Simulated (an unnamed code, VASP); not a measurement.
In3TeMo3: VASP beside the unnamed code

```
In Te Mo
1.0
     3.08258    1.77973    4.65230
    -3.08258    1.77973    4.65230
     0.00000   -3.55946    4.65230
In Te Mo
3 1 3
Direct
  0.00000 0.00000 0.50000
  0.50000 0.00000 0.00000
  0.00000 0.50000 0.00000
  0.50000 0.50000 0.50000
  0.32266 0.32266 0.32266
  0.67734 0.67734 0.67734
  0.00000 0.00000 0.00000
```

Alike in both runs: functional PBE; k mesh 3 × 3 × 3; occupations gaussian, width 0.2 eV; no spin polarisation.

The unnamed code relaxed the structure, and its values are those at the end. VASP's run is a single point on that final structure, the one shown.

```csv
,VASP,unnamed code
version,VASP 6.6.1,unnamed code
potentials or method,"VASP PAW PBE potentials, release 64 (In_d, Te, Mo_sv)","scalar-relativistic, plane waves, PAW"
plane-wave cutoff (eV),500,420
valence electrons in the cell,87,97
```

|  | VASP | unnamed code | unnamed code less VASP |
| --- | --- | --- | --- |
| gap on the k mesh at the Fermi level (eV) | none | none | - |
| pressure (GPa) | 0.2 | 0.2 | -0.04 |
| rms of the force components (eV/Å) | 0.002 | 0.006 | +0.0041 |

A gap of «none» marks a metal or a gap that the smearing closes. VASP's potentials hold 87 valence electrons a cell and the unnamed code's 97, so a difference there can come from the potentials and not from the codes.

The k mesh is coarse, so the values compare programs but aren't converged. Neither program's run includes spin-orbit coupling.

How long it took:

- unnamed code: 37 s of wall time on 1 thread of an Arm Neoverse V2, started by `dft run input.yaml --threads 1 --pin off --max-ram 2560MiB --backend cpu --events-out ev --progress --plain --runs-dir out`.

Each run was timed once on a host shared with other jobs, which can slow it. The unnamed code's time covers its whole relaxation, of 7 steps. The unnamed code was a development build. These times show the scale of the cost.
